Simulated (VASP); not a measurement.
Set up this calculation in VASP 6.6.1, as the native input.

| Quantity | Value |
| --- | --- |
| Task | single point |
| Functional | PBE |
| Potentials or basis | VASP PAW PBE potentials, release 64 (O, Li_sv) |
| Cutoff | 750 eV |
| k mesh | 2 × 2 × 2 |
| Occupations | gaussian, width 0.01 eV |
| Spin | no spin polarisation |
| Dipole correction | no |
| Further INCAR settings | ALGO = Normal; EDIFF = 1e-06; NBANDS = 13 |

The structure of Li2O lies in POSCAR:

```
Li2O
1.0
    0.0000000000      2.2291500000      2.2291500000
    2.2291500000      0.0000000000      2.2291500000
    2.2291500000      2.2291500000      0.0000000000
O Li
1 2
Direct
    0.0000000000      0.0000000000      0.0000000000
    0.2650000000      0.2500000000      0.2400000000
    0.7063403300      0.7935090500      0.8069784200
```

These files were run (other wordings do the same):

INCAR

```
SYSTEM = Li2O
PREC = Accurate
ENCUT = 750
EDIFF = 1E-6
ISMEAR = 0
SIGMA = 0.01
LREAL = .False.
LASPH = .True.
NELM = 120
ALGO = Normal
ISIF = 2
LWAVE = .False.
LCHARG = .True.
GGA = PE
LELF = .True.
LVHAR = .True.
NBANDS = 13
GGA_COMPAT = .False.
```

KPOINTS

```
regular mesh
0
Gamma
  2 2 2
  0 0 0
```

Potentials or basis: VASP PAW PBE potentials, release 64 (O, Li_sv).

Launch:

```sh
$ cat potpaw_PBE.64/O/POTCAR potpaw_PBE.64/Li_sv/POTCAR > POTCAR
$ mpirun -np 1 vasp_std > vasp.out
```

It gave:

| Property | Result |
| --- | --- |
| Pressure | 16.4 GPa |
| Largest force | 1.458 eV/Å |
| Band gap on the k mesh | 4.73 eV, indirect (least direct gap 5.64 eV) |

Caveat: the k points lie up to 1.22 Å⁻¹ apart; forces of over 1 eV/Å act on the atoms, so gaps and moduli don't describe the material at rest.

Run time: 13 s on 1 thread of Intel Xeon 8259CL, on a shared host, peak memory 0.14 GiB.
